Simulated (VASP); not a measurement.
Here is a VASP 6.6.1 calculation.

INCAR

```
ALGO = Normal
DIPOL = 0.5 0.5 0.500
EDIFF = 1E-6
EDIFFG = -0.01
ENCUT = 520
GGA = PE
IBRION = 2
IDIPOL = 3
ISIF = 2
ISMEAR = -1
KPAR = 2
LASPH = True
LCHARG = False
LDIPOL = True
LREAL = False
LWAVE = False
NELM = 80
NSW = 32
PREC = Accurate
SIGMA = 0.1
```

Contents of KPOINTS:

```
k-points
0
Gamma
  13 13 1
```

File POSCAR:

```
W
1.0
    2.7570193921      0.0000000000      0.0000000000
   -0.9190064640      2.5993428107      0.0000000000
    0.0000000000      0.0000000000     20.5022000000
W
3
Direct
    0.0000000000      0.0000000000      0.3935330048
    0.5000000000      0.5000000000      0.4999999982
    0.0000000000      0.0000000000      0.6064669970
```

Potentials or basis: VASP PAW PBE potentials, release 64 (W_sv).

The run is started by

```sh
$ cat potpaw_PBE.64/W_sv/POTCAR > POTCAR
$ mpirun -np 2 vasp_std > vasp.out
```

Task: What does it give for the energy gained by relaxing?

Result: 0.0 meV/atom.

Task: What does it give for the band gap on the k mesh?

Result: Zero (bands 21 and 22 overlap by 1.77 eV).

Step by step:
| step | energy change (eV) | largest force (eV/Å) | pressure (GPa) |
| --- | --- | --- | --- |
| 1 | 0.0000 | 0.0331 | -2.51 |
| 2 | -0.0001 | 0.0160 | -2.56 |
| 3 | -0.0001 | 0.0006 | -2.61 |

Caveat: spin-orbit coupling is left out, which moves the levels of the heavy elements.

Time and hardware: the PBE relaxation behind this (3 atoms in its input) needed 1.9 min on 2 MPI ranks of Intel Xeon 6975P-C (Granite Rapids). The host was shared with other jobs.
